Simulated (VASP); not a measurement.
Wanted: the native input for a VASP 6.6.1 run.

- Task: single point
- Functional: r2SCAN
- Potentials or basis: VASP PAW PBE potentials, release 64 (Cr_pv)
- Cutoff: 520 eV
- k mesh: 15 × 15 × 15
- Occupations: fermi-dirac, width 0.1 eV
- Spin: no spin polarisation
- Dipole correction: no
- Further INCAR settings: ALGO = Normal; EDIFF = 1e-06; NBANDS = 12

Crystal: Cr.

```xyz
1
Lattice="0.0000 1.7992 1.7992 1.7992 0.0000 1.7992 1.7992 1.7992 0.0000" Properties=species:S:1:pos:R:3 pbc="T T T"
Cr    0.0000    0.0000    0.0000
```

These files were run (other wordings do the same):

POSCAR

```
Cr
1.0
    0.0000000000      1.7991902402      1.7991902402
    1.7991902402      0.0000000000      1.7991902402
    1.7991902402      1.7991902402      0.0000000000
Cr
1
Direct
    0.0000000000      0.0000000000      0.0000000000
```

INCAR.step1

```
PREC = Accurate ; ENCUT = 520
ISMEAR = -1 ; SIGMA = 0.1
LREAL = False ; LASPH = True
NELM = 60 ; NBANDS = 12
GGA = PE ; ALGO = Normal
EDIFF = 1E-4 ; LWAVE = True
LCHARG = False
```

INCAR.step2

```
PREC = Accurate ; ENCUT = 520
EDIFF = 1E-6 ; ISMEAR = -1
SIGMA = 0.1 ; LREAL = False
LASPH = True ; NELM = 60
ALGO = Normal ; ISIF = 2
LWAVE = False ; LCHARG = False
METAGGA = R2SCAN ; LMIXTAU = True
NBANDS = 12 ; ISTART = 1
```

KPOINTS

```
regular mesh
0
Gamma
  15 15 15
```

Potentials or basis: VASP PAW PBE potentials, release 64 (Cr_pv).

Run with:

```console
$ cat potpaw_PBE.64/Cr_pv/POTCAR > POTCAR
$ cp INCAR.step1 INCAR
$ mpirun -np 1 vasp_std > vasp.out
$ cp INCAR.step2 INCAR
$ mpirun -np 1 vasp_std > vasp.out
```

It gave:

- Pressure: 0.8 GPa
- Band gap on the k mesh: zero (band 6 reaches 13.36 eV, above the bottom of band 7 at 10.07 eV)

Caveat: the PAW data sets were made with another functional, which shifts forces and pressure a little; the run has no spin polarisation.

Wall time 2.1 min on 1 thread of Intel Xeon 8259CL (shared host), peak memory 0.14 GiB.
